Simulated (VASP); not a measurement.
Wanted: the native input for a VASP 6.6.1 run.

| Quantity | Value |
| --- | --- |
| Task | single point |
| Functional | PBE |
| Potentials or basis | VASP PAW PBE potentials, release 64 (Bi_d, Te) |
| Cutoff | 520 eV |
| k mesh | 4 × 4 × 4 |
| Occupations | gaussian, width 0.1 eV |
| Spin | no spin polarisation |
| Dipole correction | no |
| Further INCAR settings | ALGO = Normal; EDIFF = 1e-07; NBANDS = 41 |

The structure of Bi4Te lies in POSCAR:

```
Bi4Te
1.0
   -3.6067553653      3.6067553653      3.6067553653
    3.6067553653     -3.6067553653      3.6067553653
    3.6067553653      3.6067553653     -3.6067553653
Bi Te
4 1
Direct
    0.0000000000      0.0000000000      0.5000000000
    0.5000000000      0.0000000000      0.0000000000
    0.0000000000      0.5000000000      0.0000000000
    0.5000000000      0.5000000000      0.5000000000
    0.0000000000      0.0000000000      0.0000000000
```

The cell was generated, and may not be a known phase.

These files were run (other wordings do the same):

INCAR

```
SYSTEM = Bi4Te
PREC = Accurate
ENCUT = 520
EDIFF = 1E-7
ISMEAR = 0
SIGMA = 0.1
LREAL = .FALSE.
LASPH = .TRUE.
NELM = 60
ALGO = Normal
ISIF = 2
LWAVE = .FALSE.
LCHARG = .FALSE.
GGA = PE
NBANDS = 41
```

KPOINTS

```
Automatic mesh
0
G
  4 4 4
  0 0 0
```

Potentials or basis: VASP PAW PBE potentials, release 64 (Bi_d, Te).

Launch:

```sh
$ cat potpaw_PBE.64/Bi_d/POTCAR potpaw_PBE.64/Te/POTCAR > POTCAR
$ mpirun -np 1 vasp_std > vasp.out
```

It gave:

The pressure is 0.2 GPa and the band gap on the k mesh is zero (bands 33 and 34 overlap by 1.75 eV).

Caveat: spin-orbit coupling is left out, which moves the levels of the heavy elements.

Wall time 110 s on 1 thread of Oxide Virtual Turin-like Processor, with other jobs on the host, peak memory 0.29 GiB.
